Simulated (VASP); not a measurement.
Runs of VASP 6.6.1 on Si. The structure is that of space group I4/mmm (No. 139), or close to it. The cells are those of the table. 

```tsv
cell	gap on the mesh (eV)	pressure (GPa)	largest force (eV/Å)
a = 5.202 Å, angles 96.7, 96.7, 140.2°, 4 atoms	none	1.7	1.32
a = 5.082 Å, angles 98.8, 98.8, 133.9°, 4 atoms	none	(b)	0.39
a = 5.247 Å, angles 96.7, 96.7, 140.2°, 4 atoms	none	-0.5	1.21
a = 5.037 Å, angles 98.8, 98.8, 133.9°, 4 atoms	none	0.1	0.48
a = 5.157 Å, angles 97.1, 97.1, 138.7°, 4 atoms	none	0.9	0.88
a = 5.013 Å, angles 100.1, 100.1, 130.5°, 4 atoms	none	-1.2	1.37
a = 4.969 Å, angles 100.1, 100.1, 130.5°, 4 atoms	none	(a)	1.57
a = 5.002 Å, angles 99.4, 99.4, 132.3°, 4 atoms	none	(c)	1.00
```

Alike in all rows: task single point; level PBEsol; potentials or basis VASP PAW PBE potentials, release 64 (Si); no spin polarisation; k mesh 12 × 12 × 12; cutoff (eV) 520; smearing gaussian 0.03 eV.

Question: Fill in the values left out.

Answer: (a) 1.0; (b) -2.0; (c) 0.4.

Caveats: semilocal functionals underestimate gaps, and a narrow one can read as zero; the PAW data sets were made with another functional, which shifts forces and pressure a little; the stress differs along the axes, from -6 to 16 GPa (at least some runs); the stress differs along the axes, from -6 to 0 GPa (at least some runs); the stress differs along the axes, from -7 to 13 GPa (at least some runs); the stress differs along the axes, from -5 to 2 GPa (at least some runs); the stress differs along the axes, from -4 to 11 GPa (at least some runs).

A gap of «none» marks levels without a gap at the run's occupations.

Run times: 8 timed runs behind this (PBEsol single point; inputs of 4 atoms) took 4.8 to 6.1 min of wall time each (median 5.5 min), on one MPI rank of Intel Xeon 8259CL. Launch command: `mpirun -np 1 vasp_std > vasp.out`. The hosts were shared, so the times are rough.
